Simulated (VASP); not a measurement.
# V2N3 (C2/m) in VASP: notebook, part 2 of 2

VASP 6.6.1.

## 3. Single point, PBEsol (strain -0.0050 x Voigt [0, 1, 0, 0, 0, 0])

Input file INCAR:

```
PREC = Accurate
ENCUT = 520
EDIFF = 1E-6
ISMEAR = 0
SIGMA = 0.15
LREAL = F
LASPH = T
NELM = 100
ALGO = Normal
ISIF = 2
LWAVE = F
LCHARG = F
GGA = PS
NBANDS = 28
```

Input file KPOINTS:

```
regular mesh
0
Gamma
  18 18 8
```

Input file POSCAR:

```
V2N3
1.0
    2.7797869938      0.0000000000      0.0000000000
   -1.3898934969      2.3953293230      0.0000000000
    0.0000000000      0.0000000000      6.1963538749
V N
2 3
Direct
    0.6666666667      0.3333333333      0.3021155180
    0.3333333333      0.6666666667      0.6978844820
    0.0000000000      0.0000000000      0.5000000000
    0.0000000000      0.0000000000      0.1074399115
    0.0000000000      0.0000000000      0.8925600885
```

Potentials or basis: VASP PAW PBE potentials, release 64 (V_sv, N).

Launch:

```sh
$ cat potpaw_PBE.64/V_sv/POTCAR potpaw_PBE.64/N/POTCAR > POTCAR
$ mpirun -np 1 vasp_std > vasp.out
```

OUTCAR:

```text
PREC = Accurate
   ENCUT = 520
   EDIFF = 1E-6
   ISMEAR = 0
   LREAL = F
   LASPH = T
   NELM = 100
   ISIF = 2
   GGA = PS

 ion  position               nearest neighbor table
   1  0.667  0.333  0.302-   4 2.00   4 2.01   4 2.01   3 2.01   3 2.02   3 2.02
   2  0.333  0.667  0.698-   5 2.00   5 2.01   5 2.01   3 2.01   3 2.02   3 2.02
   3  0.000  0.000  0.500-   2 2.01   1 2.01   2 2.02   1 2.02   1 2.02   2 2.02
   4  0.000  0.000  0.107-   5 1.33   1 2.00   1 2.01   1 2.01
   5  0.000  0.000  0.893-   4 1.33   2 2.00   2 2.01   2 2.01

  Warning from LATTYP: Monoclinic adjustment (A1->A3, A2->A1, A3->A2)!
  LATTYP: Found a base centered orthorhombic cell.
 ALAT       =     2.7797869938
 B/A-ratio  =     1.7233905536
 C/A-ratio  =     2.2290750654

  Lattice vectors:

 A1 = (   1.3898934969,  -2.3953293230,   0.0000000000)
 A2 = (   1.3898934969,   2.3953293230,   0.0000000000)
 A3 = (   0.0000000000,   0.0000000000,   6.1963538749)

Analysis of symmetry for initial positions (statically):
=====================================================================
 Subroutine PRICEL returns:
 Original cell was already a primitive cell.

 Routine SETGRP: Setting up the symmetry group for a
 base centered orthorhombic supercell.

 Subroutine GETGRP returns: Found  4 space group operations
 (whereof  4 operations were pure point group operations)
 out of a pool of  8 trial point group operations.

The static configuration has the point symmetry C_2h.

Analysis of symmetry for dynamics (positions and initial velocities):
=====================================================================
 Subroutine PRICEL returns:
 Original cell was already a primitive cell.

 Routine SETGRP: Setting up the symmetry group for a
 base centered orthorhombic supercell.

[... 126 lines left out ...]
   EFERMI_NEDOS =   21; number of points for ismear=-14 and -15
   IALGO  =     38    algorithm
   IMIX   =      4    mixing-type and parameters
     AMIX     =   0.40;   BMIX     =  1.00
     AMIX_MAG =   1.60;   BMIX_MAG =  1.00
  volume/ion in A,a.u.               =       8.25        55.69
  Fermi-wavevector in a.u.,A,eV,Ry     =   1.633673  3.087194 36.312418  2.668887
  Thomas-Fermi vector in A             =   2.725439
   LORBIT       =      0    0 simple, 1 ext, 2 COOP (PROOUT), +10 PAW based schemes
   GGA     = PS    functional components
   LHFCALC =     F    Hartree Fock is set to
   AEXX    =    0.0000 exact exchange contribution
   IVDW    =     0    specifies the selected vdW correction
   LEPSILON=     F    determine dielectric tensor
   LRPA    =     F    only Hartree local field effects (RPA)
 non-spin polarized calculation
 Gauss-broadening in eV      SIGMA  =   0.15
  energy-cutoff  :      520.00
  volume of cell :       41.26
 maximum number of plane-waves:      1134
 NGX is ok and might be reduce to    24
   NGX = 11   NGY = 11   NGZ = 23

 number of electron      41.0000005 magnetization

 Free energy of the ion-electron system (eV)
  ---------------------------------------------------
  ext. energy  EPLUGINS =         0.00000000
  ---------------------------------------------------
  free energy    TOTEN  =       -49.89921912 eV

  energy without entropy =      -49.87399768  energy(sigma->0) =      -49.88660840

 E-fermi :  10.3745     XC(G=0): -13.6325

 val. band max:       10.3744508299   @ k =   0.1111   0.3333   0.1250
 cond. band min:      10.3786682294   @ k =  -0.1111   0.0000   0.1250
 fundamental gap:      0.0042173995
 Fermi energy:        10.3744533877

 k-point     1 :       0.0000    0.0000    0.0000
  band No.  band energies     occupation
      1     -54.0544      2.00000
      2     -54.0158      2.00000
      3     -28.1496      2.00000
      4     -27.8500      2.00000
      5     -27.7950      2.00000
      6     -27.7871      2.00000
[... 733 lines left out ...]
     27      14.2244      0.00000
     28      14.6882      0.00000

 [... further k-points ...]

------------------------ aborting loop because EDIFF is reached ----------------------------------------

  FORCE on cell =-STRESS in cart. coord.  units (eV):
  Direction    XX          YY          ZZ          XY          YZ          ZX
  --------------------------------------------------------------------------------------
  -------------------------------------------------------------------------------------
  Total        0.3768527      0.8906270      0.4819874      0.0000000     -0.0041456      0.0000000
  in kB       14.6342106     34.5854553     18.7168727      0.0000000     -0.1609859      0.0000000
  external PRESSURE =      22.6455129 kB  Pullay stress =       0.0000000 kB

 VOLUME and BASIS-vectors are now :
 -----------------------------------------------------------------------------
  energy-cutoff  :      520.00
  volume of cell :       41.26
      direct lattice vectors                 reciprocal lattice vectors
     2.779786994  0.000000000  0.000000000     0.359739794  0.208739565  0.000000000
    -1.389893497  2.395329323  0.000000000     0.000000000  0.417479129  0.000000000
     0.000000000  0.000000000  6.196353875     0.000000000  0.000000000  0.161385231

 POSITION                                       TOTAL-FORCE (eV/Angst)
 -----------------------------------------------------------------------------------
      1.38989      0.79844      1.87201         0.000000     -0.026033     -0.038697
     -0.00000      1.59689      4.32434         0.000000      0.026033      0.038697
      0.00000      0.00000      3.09818         0.000000      0.000000      0.000000
      0.00000      0.00000      0.66574        -0.000000      0.010105      0.051360
      0.00000      0.00000      5.53062         0.000000     -0.010105     -0.051360
 -----------------------------------------------------------------------------------
    total drift:                               -0.000000      0.000000      0.000000

  FREE ENERGIE OF THE ION-ELECTRON SYSTEM (eV)
  ---------------------------------------------------
  free  energy   TOTEN  =       -49.8992191176 eV

  energy  without entropy=      -49.8739976813  energy(sigma->0) =      -49.88660840
```

OSZICAR:

```text
N       E                     dE             d eps       ncg     rms          rms(c)
DAV:   1     0.509232157986E+03    0.50923E+03   -0.23578E+04 38984   0.164E+03
DAV:   2    -0.170089867003E+02   -0.52624E+03   -0.50702E+03 40184   0.521E+02
DAV:   3    -0.597846435146E+02   -0.42776E+02   -0.41836E+02 45916   0.144E+02
DAV:   4    -0.606908387998E+02   -0.90620E+00   -0.90344E+00 46060   0.214E+01
DAV:   5    -0.607027474761E+02   -0.11909E-01   -0.11902E-01 48792   0.243E+00    0.488E+01
DAV:   6    -0.544561853412E+02    0.62466E+01   -0.11387E+02 51468   0.801E+01    0.191E+01
DAV:   7    -0.512946106294E+02    0.31616E+01   -0.58291E+01 51880   0.616E+01    0.201E+01
DAV:   8    -0.499857713672E+02    0.13088E+01   -0.50499E+00 47416   0.184E+01    0.534E+00
DAV:   9    -0.499053538182E+02    0.80418E-01   -0.80622E-01 51076   0.698E+00    0.947E-01
DAV:  10    -0.498991764082E+02    0.61774E-02   -0.71587E-02 47020   0.252E+00    0.537E-01
DAV:  11    -0.498993813818E+02   -0.20497E-03   -0.42183E-03 45896   0.540E-01    0.301E-01
DAV:  12    -0.498992314201E+02    0.14996E-03   -0.10371E-03 48336   0.301E-01    0.704E-02
DAV:  13    -0.498992210056E+02    0.10414E-04   -0.12716E-04 49376   0.994E-02    0.137E-02
DAV:  14    -0.498992192509E+02    0.17547E-05   -0.12813E-05 39600   0.283E-02    0.380E-03
DAV:  15    -0.498992191176E+02    0.13337E-06   -0.34729E-06 40432   0.134E-02
   1 F= -.49899219E+02 E0= -.49886608E+02  d E =-.252214E-01
```

It took 5.1 min on 1 thread of Intel Xeon 6975P-C (Granite Rapids), shared host; peak memory 0.69 GiB.

What came out:

- Free energy: -49.8992 eV
- Pressure: 2.3 GPa
- Largest force: 0.052 eV/Å
- Band gap on the k mesh: zero (an odd number of electrons rules out a gap without spin polarisation)

Forces on the atoms (eV/Å):
```
V    0.000 -0.026 -0.039
V    0.000  0.026  0.039
N    0.000  0.000  0.000
N    0.000  0.010  0.051
N    0.000 -0.010 -0.051
```

Caveat: the cell differs from its parent crystal (strain -0.0050 x Voigt [0, 1, 0, 0, 0, 0]); the PAW data sets were made with another functional, which shifts forces and pressure a little; the run has no spin polarisation.

## 4. Single point, PBEsol (strain -0.0200 x Voigt [0, 1, 0, 0, 0, 0])

Input file INCAR:

```
SYSTEM = V2N3
  PREC = Accurate
  ENCUT = 520
  EDIFF = 1E-7
  ISMEAR = 0
  SIGMA = 0.15
  LREAL = .FALSE.
  LASPH = .TRUE.
  NELM = 60
  ALGO = Normal
  ISIF = 2
  LWAVE = .FALSE.
  LCHARG = .TRUE.
  GGA = PS
  LELF = .TRUE.
  LVHAR = .TRUE.
  NBANDS = 28
```

Input file KPOINTS:

```
Automatic mesh
0
G
  18 18 8
  0 0 0
```

Edit POSCAR of step 3 so:

```diff
@@ -3,3 +3,3 @@
     2.7797869938      0.0000000000      0.0000000000
-   -1.3898934969      2.3953293230      0.0000000000
+   -1.3898934969      2.3592188306      0.0000000000
     0.0000000000      0.0000000000      6.1963538749
```

Potentials or basis: VASP PAW PBE potentials, release 64 (V_sv, N).

Launch:

```sh
$ cat potpaw_PBE.64/V_sv/POTCAR potpaw_PBE.64/N/POTCAR > POTCAR
$ mpirun -np 1 vasp_std > vasp.out
```

OUTCAR:

```text
SYSTEM = V2N3
   PREC = Accurate
   ENCUT = 520
   EDIFF = 1E-7
   ISMEAR = 0
   LREAL = .FALSE.
   LASPH = .TRUE.
   NELM = 60
   ISIF = 2
   GGA = PS

 ion  position               nearest neighbor table
   1  0.667  0.333  0.302-   4 1.98   3 1.99   4 2.00   4 2.00   3 2.01   3 2.01   2 2.91
   2  0.333  0.667  0.698-   5 1.98   3 1.99   5 2.00   5 2.00   3 2.01   3 2.01   1 2.91
   3  0.000  0.000  0.500-   2 1.99   1 1.99   2 2.01   1 2.01   1 2.01   2 2.01
   4  0.000  0.000  0.107-   5 1.33   1 1.98   1 2.00   1 2.00
   5  0.000  0.000  0.893-   4 1.33   2 1.98   2 2.00   2 2.00

  Warning from LATTYP: Monoclinic adjustment (A1->A3, A2->A1, A3->A2)!
  LATTYP: Found a base centered orthorhombic cell.
 ALAT       =     2.7797869938
 B/A-ratio  =     1.6974097914
 C/A-ratio  =     2.2290750654

  Lattice vectors:

 A1 = (   1.3898934969,  -2.3592188306,   0.0000000000)
 A2 = (   1.3898934969,   2.3592188306,   0.0000000000)
 A3 = (   0.0000000000,   0.0000000000,   6.1963538749)

Analysis of symmetry for initial positions (statically):
[... 182 lines left out ...]
 val. band max:       10.5623791959   @ k =  -0.3889  -0.0000   0.1250
 cond. band min:      10.5652720513   @ k =  -0.0556  -0.0556   0.2500
 fundamental gap:      0.0028928554
 Fermi energy:        10.5626273675

 k-point     1 :       0.0000    0.0000    0.0000
  band No.  band energies     occupation
      1     -53.8327      2.00000
      2     -53.7926      2.00000
      3     -27.9439      2.00000
      4     -27.6314      2.00000
      5     -27.5671      2.00000
      6     -27.5493      2.00000
[... 733 lines left out ...]
     27      14.5098      0.00000
     28      14.9538      0.00000

 [... further k-points ...]

------------------------ aborting loop because EDIFF is reached ----------------------------------------

  FORCE on cell =-STRESS in cart. coord.  units (eV):
  Direction    XX          YY          ZZ          XY          YZ          ZX
  --------------------------------------------------------------------------------------
  -------------------------------------------------------------------------------------
  Total        1.0871790      3.1946819      1.1283799      0.0000000     -0.0135163      0.0000000
  in kB       42.8642942    125.9569819     44.4887248      0.0000000     -0.5329080      0.0000000
  external PRESSURE =      71.1033336 kB  Pullay stress =       0.0000000 kB

 VOLUME and BASIS-vectors are now :
 -----------------------------------------------------------------------------
  energy-cutoff  :      520.00
  volume of cell :       40.64
      direct lattice vectors                 reciprocal lattice vectors
     2.779786994  0.000000000  0.000000000     0.359739794  0.211934558  0.000000000
    -1.389893497  2.359218831  0.000000000     0.000000000  0.423869116  0.000000000
     0.000000000  0.000000000  6.196353875     0.000000000  0.000000000  0.161385231

 POSITION                                       TOTAL-FORCE (eV/Angst)
 -----------------------------------------------------------------------------------
      1.38989      0.78641      1.87201        -0.000000     -0.120655     -0.073854
     -0.00000      1.57281      4.32434         0.000000      0.120655      0.073854
      0.00000      0.00000      3.09818         0.000000      0.000000      0.000000
      0.00000      0.00000      0.66574        -0.000000      0.045852     -0.043868
      0.00000      0.00000      5.53062         0.000000     -0.045852      0.043868
 -----------------------------------------------------------------------------------
    total drift:                               -0.000000      0.000000      0.000000

  FREE ENERGIE OF THE ION-ELECTRON SYSTEM (eV)
  ---------------------------------------------------
  free  energy   TOTEN  =       -49.8672512387 eV

  energy  without entropy=      -49.8424138071  energy(sigma->0) =      -49.85483252
```

OSZICAR:

```text
N       E                     dE             d eps       ncg     rms          rms(c)
DAV:   1     0.511086248908E+03    0.51109E+03   -0.23611E+04 39032   0.165E+03
DAV:   2    -0.168894655731E+02   -0.52798E+03   -0.50858E+03 40144   0.523E+02
DAV:   3    -0.596434611884E+02   -0.42754E+02   -0.41801E+02 45932   0.145E+02
DAV:   4    -0.605566271456E+02   -0.91317E+00   -0.91093E+00 46196   0.215E+01
DAV:   5    -0.605685921248E+02   -0.11965E-01   -0.11958E-01 48380   0.243E+00    0.502E+01
DAV:   6    -0.542540222910E+02    0.63146E+01   -0.11064E+02 51344   0.800E+01    0.186E+01
DAV:   7    -0.512934478824E+02    0.29606E+01   -0.57280E+01 51668   0.615E+01    0.208E+01
DAV:   8    -0.499542743444E+02    0.13392E+01   -0.50375E+00 47400   0.186E+01    0.551E+00
DAV:   9    -0.498728322375E+02    0.81442E-01   -0.80683E-01 50576   0.706E+00    0.925E-01
DAV:  10    -0.498672254353E+02    0.56068E-02   -0.69121E-02 46760   0.249E+00    0.546E-01
DAV:  11    -0.498673857629E+02   -0.16033E-03   -0.40159E-03 45344   0.523E-01    0.304E-01
DAV:  12    -0.498672608094E+02    0.12495E-03   -0.84110E-04 47624   0.272E-01    0.666E-02
DAV:  13    -0.498672539382E+02    0.68712E-05   -0.12328E-04 49852   0.974E-02    0.162E-02
DAV:  14    -0.498672512663E+02    0.26719E-05   -0.15847E-05 47512   0.333E-02    0.296E-03
DAV:  15    -0.498672512722E+02   -0.58926E-08   -0.22633E-06 43512   0.103E-02    0.311E-03
DAV:  16    -0.498672512614E+02    0.10832E-07   -0.11170E-06 42728   0.931E-03    0.235E-03
DAV:  17    -0.498672512387E+02    0.22656E-07   -0.14778E-07 27540   0.386E-03
   1 F= -.49867251E+02 E0= -.49854833E+02  d E =-.248374E-01
```

stdout:

```text
POSCAR found type information on POSCAR V N
 POSCAR found :  2 types and       5 ions
 scaLAPACK will be used
 -----------------------------------------------------------------------------
|                                                                             |
|                                                                             |
|     You enforced a specific xc type in the INCAR file but a different       |
|     I HOPE YOU KNOW WHAT YOU ARE DOING!                                     |
|                                                                             |
 -----------------------------------------------------------------------------

 LDA part: xc-table for (Slater+PW92), standard interpolation
 POSCAR, INCAR and KPOINTS ok, starting setup
 FFT: planning ... GRIDC
 FFT: planning ... GRID_SOFT
 FFT: planning ... GRID
 WAVECAR not read
 entering main loop
```

It took 5.9 min on 1 thread of Intel Xeon 6975P-C (Granite Rapids), shared host; peak memory 0.67 GiB.

What came out:

| Item | Value |
| --- | --- |
| Free energy | -49.8673 eV |
| Pressure | 7.1 GPa |
| Largest force | 0.141 eV/Å |
| Band gap on the k mesh | zero (an odd number of electrons rules out a gap without spin polarisation) |

Forces on the atoms (eV/Å):
```
V    0.000 -0.121 -0.074
V    0.000  0.121  0.074
N    0.000  0.000  0.000
N    0.000  0.046 -0.044
N    0.000 -0.046  0.044
```

Stress tensor (GPa, compression positive):
```
 4.29  0.00  0.00
 0.00 12.60 -0.05
 0.00 -0.05  4.45
```

Levels at points of the mesh, in eV from the Fermi level:
```tsv
k point	band 17	band 18	band 19	band 20	band 21	band 22	band 23	band 24	band 25	band 26
(0.00, 0.00, 0.00)	-3.55	-2.15	-1.94	-0.65	0.41	0.50	1.11	2.12	2.25	3.76
(0.50, 0.00, 0.00)	-3.74	-3.48	-1.34	-1.28	0.19	1.96	2.18	2.64	2.65	3.62
(0.00, 0.50, 0.00)	-3.91	-3.43	-1.45	-1.32	0.31	2.03	2.22	2.64	2.68	3.63
(0.00, 0.00, 0.50)	-3.50	-1.59	-1.21	-1.12	0.16	0.32	1.14	1.36	1.49	3.68
(0.50, 0.00, 0.50)	-4.70	-2.41	-1.91	-0.52	0.28	1.87	2.46	2.60	2.71	2.92
(0.00, 0.50, 0.50)	-4.91	-2.34	-1.87	-0.62	0.36	1.92	2.45	2.58	2.67	2.90
```

Caveat: the cell differs from its parent crystal (strain -0.0200 x Voigt [0, 1, 0, 0, 0, 0]); the cell stands under pressure; the PAW data sets were made with another functional, which shifts forces and pressure a little; the run has no spin polarisation.

## 5. Single point, PBEsol (strain -0.0150 x Voigt [0, 1, 0, 0, 0, 0])

Input file INCAR:

```
SYSTEM = V2N3
PREC = Accurate
ENCUT = 520
EDIFF = 1E-6
ISMEAR = 0
SIGMA = 0.15
LREAL = .False.
LASPH = .True.
NELM = 60
ALGO = Normal
ISIF = 2
LWAVE = .False.
LCHARG = .False.
GGA = PS
NBANDS = 28
```

Input file KPOINTS:

```
regular mesh
0
Gamma
  18 18 8
  0 0 0
```

Edit POSCAR of step 4 so:

```diff
@@ -3,3 +3,3 @@
     2.7797869938      0.0000000000      0.0000000000
-   -1.3898934969      2.3592188306      0.0000000000
+   -1.3898934969      2.3712556614      0.0000000000
     0.0000000000      0.0000000000      6.1963538749
```

Launch:

```sh
$ cat potpaw_PBE.64/V_sv/POTCAR potpaw_PBE.64/N/POTCAR > POTCAR
$ mpirun -np 1 vasp_std > vasp.out
```

Run time: 5.2 min. Hardware: 1 thread of Intel Xeon 6975P-C (Granite Rapids), shared host; peak memory 0.68 GiB.

The run converged. Its results:

```yaml
Free_energy: -49.8819 eV
Pressure: 5.4 GPa
Largest_force: 0.106 eV/Å
Band_gap_on_the_k_mesh: zero (an odd number of electrons rules out a gap without spin polarisation)
```

Forces in eV/Å, atoms in the order of the input:
```
V    0.000 -0.086 -0.062
V    0.000  0.086  0.062
N    0.000  0.000  0.000
N    0.000  0.033 -0.010
N    0.000 -0.033  0.010
```

Stress tensor (GPa, compression positive):
```
 3.29  0.00  0.00
 0.00  9.44 -0.04
 0.00 -0.04  3.52
```

Levels at points of the mesh, in eV from the Fermi level:
| k point | band 17 | band 18 | band 19 | band 20 | band 21 | band 22 | band 23 | band 24 | band 25 | band 26 |
| --- | --- | --- | --- | --- | --- | --- | --- | --- | --- | --- |
| (0.00, 0.00, 0.00) | -3.57 | -2.12 | -1.97 | -0.64 | 0.41 | 0.48 | 1.11 | 2.12 | 2.21 | 3.75 |
| (0.50, 0.00, 0.00) | -3.77 | -3.46 | -1.34 | -1.29 | 0.21 | 1.94 | 2.16 | 2.60 | 2.61 | 3.58 |
| (0.00, 0.50, 0.00) | -3.90 | -3.42 | -1.43 | -1.31 | 0.30 | 1.99 | 2.18 | 2.61 | 2.63 | 3.59 |
| (0.00, 0.00, 0.50) | -3.48 | -1.57 | -1.20 | -1.14 | 0.17 | 0.29 | 1.13 | 1.35 | 1.45 | 3.67 |
| (0.50, 0.00, 0.50) | -4.71 | -2.39 | -1.89 | -0.54 | 0.29 | 1.85 | 2.42 | 2.58 | 2.68 | 2.87 |
| (0.00, 0.50, 0.50) | -4.87 | -2.34 | -1.86 | -0.62 | 0.35 | 1.89 | 2.42 | 2.55 | 2.65 | 2.87 |

Caveat: the cell differs from its parent crystal (strain -0.0150 x Voigt [0, 1, 0, 0, 0, 0]); the cell stands under pressure; the PAW data sets were made with another functional, which shifts forces and pressure a little; the run has no spin polarisation.

## 6. Overview

| cell | gap on the mesh (eV) | pressure (GPa) | largest force (eV/Å) |
| --- | --- | --- | --- |
| a = 2.780, b = 2.759, c = 6.196 Å, angles 90.0, 90.0, 120.2°, 5 atoms | none | 3.9 | 0.07 |
| a = 2.780, b = 2.769, c = 6.196 Å, angles 90.0, 90.0, 120.1°, 5 atoms | none | 2.3 | 0.05 |
| a = 2.780, b = 2.738, c = 6.196 Å, angles 90.0, 90.0, 120.5°, 5 atoms | none | 7.1 | 0.14 |
| a = 2.780, b = 2.749, c = 6.196 Å, angles 90.0, 90.0, 120.4°, 5 atoms | none | 5.4 | 0.11 |

Alike in all rows: task single point; level PBEsol; potentials or basis VASP PAW PBE potentials, release 64 (V_sv, N); no spin polarisation; k mesh 18 × 18 × 8; cutoff (eV) 520; smearing gaussian 0.15 eV.

Caveats: the PAW data sets were made with another functional, which shifts forces and pressure a little; the run has no spin polarisation; the cell stands under pressure (at least some runs).

Total energies depend on the potentials used, so only differences within one code and one set of settings carry meaning.
